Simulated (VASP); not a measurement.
Runs of VASP 6.6.1 on Al. The structure is that of space group P6_3/mmc (No. 194), or close to it. The cells are those of the table. This isn't the form of Al at room conditions, which is fcc.

```csv
cell,gap on the mesh (eV),pressure (GPa)
"a = 2.878, b = 2.878, c = 4.455 Å, angles 90.0, 90.0, 120.0°, 2 atoms",none,(b)
"a = 2.738, b = 2.738, c = 4.924 Å, angles 90.0, 90.0, 120.0°, 2 atoms",none,1.0
"a = 2.948, b = 2.948, c = 4.455 Å, angles 90.0, 90.0, 120.0°, 2 atoms",none,-3.4
"a = 2.808, b = 2.808, c = 4.806 Å, angles 90.0, 90.0, 120.0°, 2 atoms",none,-2.1
"a = 2.878, b = 2.878, c = 4.572 Å, angles 90.0, 90.0, 120.0°, 2 atoms",none,(a)
```

Alike in all rows: task single point; level r2SCAN; potentials or basis VASP PAW PBE potentials, release 64 (Al); no spin polarisation; k mesh 24 × 24 × 14; cutoff (eV) 520; smearing gaussian 0.15 eV.

Problem. Fill in the values left out.

Solution. (a) -2.2; (b) 0.2.

Caveats: the PAW data sets were made with another functional, which shifts forces and pressure a little; the stress differs along the axes, from -2 to 4 GPa (at least some runs); the stress differs along the axes, from -4 to 4 GPa (at least some runs); the stress differs along the axes, from -5 to 1 GPa (at least some runs).

A gap of «none» marks levels without a gap at the run's occupations.

Cost: 5 timed runs behind this (r2SCAN single point; inputs of 2 atoms) took 4.8 to 10 min of wall time each (median 7.4 min), on one MPI rank of virtual AMD Turin. Launch command: `mpirun -np 1 vasp_std > vasp.out`. The hosts were shared, so the times are rough.
